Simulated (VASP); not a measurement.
Set up this calculation in VASP 6.6.1, as the native input.

| Quantity | Value |
| --- | --- |
| Task | single point |
| Functional | PBEsol |
| Potentials or basis | VASP PAW PBE potentials, release 64 (Sn_d, Be) |
| Cutoff | 520 eV |
| k mesh | 2 × 2 × 2 |
| Occupations | fermi-dirac, width 0.069 eV |
| Spin | no spin polarisation |
| Dipole correction | no |
| Further INCAR settings | LREAL = Auto; ALGO = Normal; EDIFF = 1e-07; NBANDS = 90 |

The structure of Be2Sn lies in POSCAR:

```
Be2Sn
1.0
    0.0000000000      5.8272450000      5.8272450000
    5.8272450000      0.0000000000      5.8272450000
    5.8272450000      5.8272450000      0.0000000000
Sn Be
8 16
Direct
   -0.0094786644      0.0194794453     -0.0103682787
    0.0206860189     -0.0155788027      0.4807049472
   -0.0124383821      0.5395660385     -0.0273919322
    0.0008409634      0.4598166887      0.5245266846
    0.5232695725     -0.0198203439     -0.0100991120
    0.5124217362     -0.0112535169      0.4755907809
    0.4627472330      0.5508525041      0.0060080707
    0.4908974996      0.5035012257      0.5107921496
    0.1107356907      0.1718141249      0.1031192270
    0.3824624673      0.3567592404      0.3867627841
    0.1196229093      0.1144250842      0.6387896853
    0.3825020228      0.3668038670      0.9027602237
    0.0653450301      0.6319486310      0.1750110901
    0.3861647314      0.8618179774      0.3780705119
    0.0851156936      0.6273604422      0.6225748188
    0.3805830199      0.9133718421      0.8431611336
    0.6325624716      0.1406948738      0.1065519813
    0.8786858970      0.3694643009      0.3403388737
    0.6705179720      0.1091672823      0.5952580508
    0.8164960457      0.4177544449      0.8936220289
    0.6312772159      0.6019705710      0.1591082922
    0.9048757174      0.8275355678      0.3663993019
    0.6583537332      0.6149762881      0.6272591079
    0.8811516420      0.9281820998      0.8305368146
```

These files were run (other wordings do the same):

INCAR

```
PREC     = Accurate       # precision mode
ENCUT    = 520            # plane-wave cutoff, eV
EDIFF    = 1E-7           # SCF threshold, eV
ISMEAR   = -1             # smearing method
SIGMA    = 0.069          # smearing width, eV
LREAL    = Auto         
LASPH    = True           # aspherical terms in the spheres
NELM     = 60             # most SCF steps
ALGO     = Normal         # electronic algorithm
ISIF     = 2              # what is computed and relaxed
LWAVE    = False          # write WAVECAR
LCHARG   = False          # write CHGCAR
GGA      = PS             # functional
NBANDS   = 90             # bands
```

KPOINTS

```
Automatic mesh
0
Gamma
  2 2 2
```

Potentials or basis: VASP PAW PBE potentials, release 64 (Sn_d, Be).

Run with:

```bash
$ cat potpaw_PBE.64/Sn_d/POTCAR potpaw_PBE.64/Be/POTCAR > POTCAR
$ mpirun -np 1 vasp_std > vasp.out
```

It gave:

* Pressure: -1.7 GPa
* Largest force: 1.552 eV/Å

Caveat: the k points lie up to 0.47 Å⁻¹ apart; the atoms stand as in a frame of molecular dynamics; the structure was generated, so it needn't be the stable form of Be2Sn; the PAW data sets were made with another functional, which shifts forces and pressure a little.

Wall time 6.2 min on 1 thread of Intel(R) Xeon(R) 6975P-C (Granite Rapids), with other jobs on the host, peak memory 0.63 GiB.
